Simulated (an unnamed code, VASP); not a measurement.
# GaN: VASP beside the unnamed code

```xyz
8
Lattice="-3.2184 0.0000 0.0000 -1.6092 -2.7872 0.0000 -2.8160 -1.6258 10.4861" Properties=species:S:1:pos:R:3 pbc="T T T"
Ga   -1.6092   -0.9291    1.6339
Ga   -1.6092   -0.9291    6.8769
Ga   -3.2184   -1.8582    9.4984
Ga   -3.2184   -1.8582    4.2554
N    -1.6092   -0.9291    8.8522
N    -1.6092   -0.9291    3.6091
N    -3.2184   -1.8582    0.9876
N    -3.2184   -1.8582    6.2307
```

Alike in both runs: task single point; functional PBE; k mesh 10 × 10 × 3; occupations gaussian, width 0.05 eV; no spin polarisation.

|  | VASP | unnamed code |
| --- | --- | --- |
| version | VASP 6.6.1 | unnamed code |
| potentials or method | VASP PAW PBE potentials, release 64 (Ga_d, N), cutoff 520 eV | scalar-relativistic, plane waves, PAW |
| valence electrons in the cell | 72 | 72 |

```tsv
	VASP	unnamed code	unnamed code less VASP
gap on the k mesh at the Fermi level (eV)	0.69	0.69	-0.003
least direct gap on the mesh (eV)	0.69	0.69	-0.003
pressure (GPa)	-0.4	-0.5	-0.11
traceless stress, the component that is largest in VASP (GPa)	5.95	5.98	+0.037
rms of the force components (eV/Å)	0.292	0.292	+0.0003
```

Atom by atom the forces differ by 0.002 eV/Å (rms over components). With one functional, cell and mesh, what is left measures potentials, basis and numerics.

Cost of the runs:

|  | VASP | unnamed code |
| --- | --- | --- |
| wall time | not given | 16 s |
| run on | 1 core | 2 threads |
| processor | Intel Xeon Platinum 8375C (Ice Lake) | Arm Neoverse V1 |
| launch command | `mpirun -np 1 vasp_std > vasp.out` | `dft run input.yaml --threads 2 --pin off --max-ram 5120MiB --backend cpu --events-out ev --progress --plain --runs-dir out` |

Each run was timed once on a shared host, so it is rough. A run may also have computed things that aren't shown. The unnamed code was a development build.
